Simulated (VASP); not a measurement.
# Hf8HO16 (a cell with a defect) in VASP: notebook, part 2 of 2

VASP 6.6.1. Earlier steps stand in the parts before.

### 4 Single point, PBE, collinear spin

Contents of INCAR:

```
SYSTEM = Hf8HO16
PREC = Accurate
ENCUT = 520
EDIFF = 1E-6
ISMEAR = -1
SIGMA = 0.01
LREAL = .False.
LASPH = .True.
NELM = 200
ALGO = Normal
ISIF = 2
LWAVE = .False.
LCHARG = .False.
ISPIN = 2
MAGMOM = 0.05 0.05 0.02 0.1 0.07 0.1 0.17 0.03 0 0.01 0 0.01 0.03 0.01 0.04 0 0.01 0.01 0.02 0.01 -0.01 0 0 0 0
LORBIT = 11
NUPDOWN = 2.0
LMAXMIX = 4
GGA = PE
NBANDS = 110
NELECT = 178.0
GGA_COMPAT = .False.
```

Contents of KPOINTS:

```
Automatic mesh
0
Gamma
  1 1 1
  0 0 0
```

Contents of POSCAR:

```
Hf8HO16
1.0
   -0.8929106187      5.2124939765      5.2775973300
    4.2687115496      0.0000000000      5.2725637241
    5.1616221682      5.2124939765     -0.0050336059
Hf O H
8 16 1
Direct
    0.4386497680      0.2647325466      0.0206549638
    0.9413523101      0.7638088916      0.5107472112
   -0.0012571872      0.7790509765      0.9487643048
    0.5049115086      0.2627458056      0.4603633868
    0.0650348605      0.2294738076      0.4933990801
    0.5529660326      0.7320627146      0.9770276966
    0.4735497228      0.7196328046      0.5906471815
    0.9845445585      0.2133957871      0.0624533536
    0.1306584529      0.8421415255      0.6126297730
    0.6160032056      0.3517000673      0.1236173089
    0.0976915022      0.4127631277      0.1408805703
    0.6034695671      0.9107576936      0.6487509148
    0.3259961907      0.6787114806      0.9162447057
    0.8561257999      0.1557268788      0.4032398921
    0.3993451890      0.0763194766      0.3539693635
    0.8915767329      0.5789994270      0.8661220202
    0.2966219526      0.0281192100      0.0428169961
    0.8067004993      0.5421132854      0.5174278073
    0.0067836897      0.1374641678      0.8138770558
    0.5642490726      0.6176333698      0.3079687607
    0.1996903847      0.4754065700      0.4533445677
    0.6868781708      0.9690496874      0.9582958419
    0.4458840794      0.3851249160      0.7039393750
    0.9421258229      0.8858885462      0.1993006606
    0.7114428512      0.5549944405      0.3170516706
```

Potentials or basis: VASP PAW PBE potentials, release 64 (Hf_pv, O, H).

Run with:

```console
cat potpaw_PBE.64/Hf_pv/POTCAR potpaw_PBE.64/O/POTCAR potpaw_PBE.64/H/POTCAR > POTCAR
mpirun -np 1 vasp_gam > vasp.out
```

Wall time 3.8 min (1 thread of Intel Xeon 8481C, shared host); peak memory 0.5 GiB.

Results (log left out):

| Item | Value |
| --- | --- |
| Free energy | -236.8227 eV |
| Largest force | 0.571 eV/Å |
| Net moment | 2.00 μB per cell |
| Site moments | Hf +0.11, +0.05, +0.22, +0.16, +0.20, +0.33, +0.08 (each value once); O -0.00, +0.01, +0.00, +0.02, +0.03, -0.01 (each value once); H +0.00 μB |
| Valence electrons inside the program's atomic spheres | Hf 8.37, 8.41, 8.43, 8.36, 8.42, 8.45 (each value once); O 5.09, 5.10, 5.13, 5.11, 5.08, 5.18, 5.12 (each value once); H 0.71 |

Forces in eV/Å, atoms in the order of the input:
```
Hf   0.024 -0.025  0.311
Hf   0.012 -0.080 -0.148
Hf  -0.270  0.067  0.197
Hf   0.053 -0.147  0.022
Hf   0.206  0.413  0.032
Hf  -0.346  0.153  0.139
Hf   0.487  0.272 -0.122
Hf   0.039  0.112 -0.055
O    0.024 -0.007  0.127
O    0.060  0.056  0.006
O   -0.062  0.159  0.064
O   -0.360 -0.025 -0.145
O    0.102 -0.137  0.073
O   -0.110 -0.171  0.015
O    0.040 -0.131 -0.166
O    0.255 -0.267  0.061
O    0.086  0.016 -0.135
O    0.008 -0.051 -0.045
O   -0.186 -0.240  0.184
O   -0.048 -0.160  0.013
O   -0.108 -0.062  0.119
O   -0.076 -0.088  0.003
O    0.028  0.092 -0.269
O    0.172  0.135 -0.294
H   -0.031  0.113  0.014
```

Caveat: the k points lie up to 1.11 Å⁻¹ apart, too coarse for converged energies, forces and pressures; the cell carries a net charge on a neutralising background, which shifts energy and pressure; the cell is charged against a uniform background, so pressure and absolute levels hang on convention; the moment is held away from its start; spin-orbit coupling is left out, which moves the levels of the heavy elements; the total moment is fixed, so each spin has its own Fermi level and the state may be an excited one.

### 5 Single point, PBE

Contents of INCAR:

```
PREC     = Accurate       # precision mode
ENCUT    = 520            # plane-wave cutoff, eV
EDIFF    = 1E-6           # SCF threshold, eV
ISMEAR   = 0              # smearing method
SIGMA    = 0.01           # smearing width, eV
LREAL    = F              # projectors in reciprocal space
LASPH    = T              # aspherical terms in the spheres
NELM     = 120            # most SCF steps
ALGO     = Normal         # electronic algorithm
ISIF     = 2              # what is computed and relaxed
LWAVE    = F              # write WAVECAR
LCHARG   = F              # write CHGCAR
GGA      = PE             # functional
NBANDS   = 106            # bands
NELECT   = 178.0        
GGA_COMPAT= F
```

Contents of KPOINTS:

```
Automatic mesh
0
Gamma
  1 1 1
  0.25 0.25 0.25
```

Contents of POSCAR:

```
Hf8HO16
1.0
   -0.8929106200      5.2124939800      5.2775973300
    4.2687115500      0.0000000000      5.2725637200
    5.1616221700      5.2124939800     -0.0050336100
Hf O H
8 16 1
Direct
    0.4335754710      0.2689773350      0.0198556397
    0.9378948150      0.7637699324      0.5105498439
   -0.0032255163      0.7849025994      0.9461868386
    0.4981394295      0.2543013828      0.4688095008
    0.0736543423      0.2283674669      0.4948393392
    0.5495999800      0.7382910965      0.9848401624
    0.4631627080      0.7419915788      0.5770536927
    0.9782247494      0.2147872280      0.0658227251
    0.1312809867      0.8414903428      0.6119379422
    0.6172885240      0.3546009584      0.1203326995
    0.0947645163      0.4177662571      0.1397733144
    0.6082487279      0.8996144968      0.6532371808
    0.3497639200      0.6626728266      0.9056552722
    0.8539382812      0.1538598159      0.4024016368
    0.4106108714      0.0686407892      0.3326573359
    0.8870486337      0.5811051151      0.8723449905
    0.2938742150      0.0241815729      0.0473135190
    0.7978199906      0.5387387086      0.5388607360
    0.0004623234      0.1349868228      0.8210661581
    0.5654319523      0.6206013681      0.3068621898
    0.1985800779      0.4761046319      0.4495157519
    0.6861376573      0.9708411742      0.9529232443
    0.4433638402      0.3861734714      0.7012929223
    0.9456935090      0.8779811608      0.1983149864
    0.7083723749      0.5343101789      0.3295409405
```

Run with:

```console
cat potpaw_PBE.64/Hf_pv/POTCAR potpaw_PBE.64/O/POTCAR potpaw_PBE.64/H/POTCAR > POTCAR
mpirun -np 1 vasp_std > vasp.out
```

Run time: 1.8 min. Hardware: 1 thread of Intel Xeon (Emerald Rapids), shared host; peak memory 0.41 GiB.

The run converged. Its results:

```yaml
Free_energy: -237.5861 eV
Largest_force: 0.382 eV/Å
```

Forces in eV/Å, atoms in the order of the input:
```
Hf  -0.105 -0.054  0.179
Hf   0.004  0.032 -0.094
Hf   0.016  0.052  0.118
Hf   0.070 -0.068 -0.015
Hf   0.282  0.243  0.087
Hf   0.040  0.043 -0.037
Hf  -0.022  0.118  0.079
Hf  -0.014 -0.101 -0.066
O   -0.051 -0.169 -0.022
O    0.012  0.081 -0.002
O   -0.082  0.083  0.014
O   -0.248 -0.093  0.187
O    0.174 -0.025 -0.143
O   -0.183  0.030  0.045
O    0.153 -0.027 -0.057
O    0.005 -0.034  0.121
O    0.015  0.033  0.033
O   -0.027  0.023  0.019
O   -0.054 -0.043 -0.027
O   -0.002 -0.248 -0.066
O    0.035 -0.193 -0.104
O   -0.037 -0.044 -0.057
O   -0.067  0.100 -0.163
O    0.113  0.141 -0.092
H   -0.027  0.119  0.064
```

Levels at points of the mesh, in eV from the Fermi level:
```csv
k point,band 86,band 87,band 88,band 89,band 90,band 91,band 92,band 93
"(0.25, 0.25, 0.25)",-4.58,-4.46,-4.10,-0.30,0.49,0.58,0.75,0.97
```

Caveat: the k points lie up to 0.55 Å⁻¹ apart; the cell carries a net charge on a neutralising background, which shifts energy and pressure; the cell is charged against a uniform background, so pressure and absolute levels hang on convention; spin-orbit coupling is left out, which moves the levels of the heavy elements.

### 6 Single point, PBE, collinear spin

Contents of INCAR:

```
SYSTEM = Hf8HO16
  ALGO = Normal
  EDIFF = 1E-6
  ENCUT = 520
  GGA = PE
  GGA_COMPAT = .False.
  ISIF = 2
  ISMEAR = -1
  ISPIN = 2
  LASPH = .True.
  LCHARG = .True.
  LELF = .True.
  LMAXMIX = 4
  LORBIT = 11
  LREAL = .False.
  LVHAR = .True.
  LWAVE = .False.
  MAGMOM = 0.02 0.04 0.01 0.08 0.06 0 0.06 0.02 0 0 0 0.01 0 0 0.03 0.01 0 0 0.02 0 0 0 0 0 0
  NBANDS = 110
  NELM = 200
  NUPDOWN = 1.0
  PREC = Accurate
  SIGMA = 0.01
```

Contents of KPOINTS:

```
k-points
0
Gamma
  1 1 1
  0 0 0
```

Contents of POSCAR:

```
Hf8HO16
1.0
   -0.8929106187      5.2124939765      5.2775973300
    4.2687115496      0.0000000000      5.2725637241
    5.1616221682      5.2124939765     -0.0050336059
Hf O H
8 16 1
Direct
    0.4346299499      0.2670776210      0.0221849447
    0.9383894295      0.7637175498      0.5141811721
   -0.0018655500      0.7852109273      0.9487406139
    0.5017397113      0.2642560694      0.4623082412
    0.0599508397      0.2331285681      0.4939330897
    0.5494234896      0.7412859398      0.9831967895
    0.4659014441      0.7345985455      0.5787064842
    0.9804589934      0.2173352893      0.0640696479
    0.1302978309      0.8429144429      0.6124425059
    0.6189846775      0.3538716637      0.1194116016
    0.0950570508      0.4200747920      0.1406131176
    0.6006865698      0.9087455876      0.6504776295
    0.3519813668      0.6625574011      0.9046387935
    0.8538667053      0.1586004192      0.4039466837
    0.3989811264      0.0768259018      0.3512764019
    0.8852665411      0.5842114091      0.8723098358
    0.2953151344      0.0248870269      0.0533421243
    0.7944532396      0.5376487098      0.5417424763
    0.0200933028      0.1305713649      0.8149872011
    0.5663425042      0.6186119615      0.3074297214
    0.1963116695      0.4746787893      0.4542462337
    0.6873637670      0.9731284338      0.9571931274
    0.4433433736      0.3855365689      0.7033324809
    0.9431203893      0.8818832200      0.2018222150
    0.7120712870      0.5414147010      0.3220270120
```

Potentials or basis: VASP PAW PBE potentials, release 64 (Hf_pv, O, H).

Run with:

```console
cat potpaw_PBE.64/Hf_pv/POTCAR potpaw_PBE.64/O/POTCAR potpaw_PBE.64/H/POTCAR > POTCAR
mpirun -np 1 vasp_gam > vasp.out
```

Run time: 2.7 min. Hardware: 1 thread of Intel Xeon 8481C, shared host; peak memory 0.51 GiB.

It converged, with:

| Quantity | Value |
| --- | --- |
| Free energy | -243.9576 eV |
| Pressure | -1.5 GPa |
| Largest force | 0.602 eV/Å |
| Net moment | 1.00 μB per cell |
| Site moments | Hf +0.03, +0.09, +0.01, +0.19, +0.13, +0.05 (each value once); O -0.00, +0.00, +0.03, +0.01, -0.01 (each value once); H +0.00 μB |
| Valence electrons inside the program's atomic spheres | Hf 8.32, 8.34, 8.36, 8.28, 8.38, 8.39 (each value once); O 5.09, 5.08, 5.12, 5.10, 5.07, 5.11, 5.19 (each value once); H 0.72 |

Forces on the atoms (eV/Å):
```
Hf   0.098 -0.033  0.163
Hf  -0.038 -0.039 -0.157
Hf  -0.068 -0.031  0.047
Hf   0.032 -0.078 -0.138
Hf   0.272  0.531  0.085
Hf  -0.177  0.089  0.147
Hf   0.396  0.112  0.095
Hf  -0.024 -0.045 -0.050
O    0.106 -0.026  0.087
O    0.072  0.016 -0.065
O   -0.083  0.295 -0.039
O   -0.305  0.055 -0.011
O   -0.117 -0.102  0.022
O   -0.240 -0.088  0.173
O   -0.027 -0.170 -0.172
O    0.102 -0.177  0.130
O    0.093  0.089 -0.164
O   -0.009  0.074 -0.108
O   -0.118 -0.228  0.118
O    0.053 -0.254  0.044
O   -0.065 -0.143  0.119
O   -0.098 -0.115  0.143
O   -0.008  0.086 -0.206
O    0.169  0.117 -0.282
H   -0.013  0.067  0.018
```

Stress tensor (GPa, compression positive):
```
-1.29  2.00 -0.66
 2.00  0.68 -0.37
-0.66 -0.37 -3.75
```

Caveat: the k points lie up to 1.11 Å⁻¹ apart, too coarse for converged energies, forces and pressures; spin-orbit coupling is left out, which moves the levels of the heavy elements; the total moment is fixed, so each spin has its own Fermi level and the state may be an excited one.
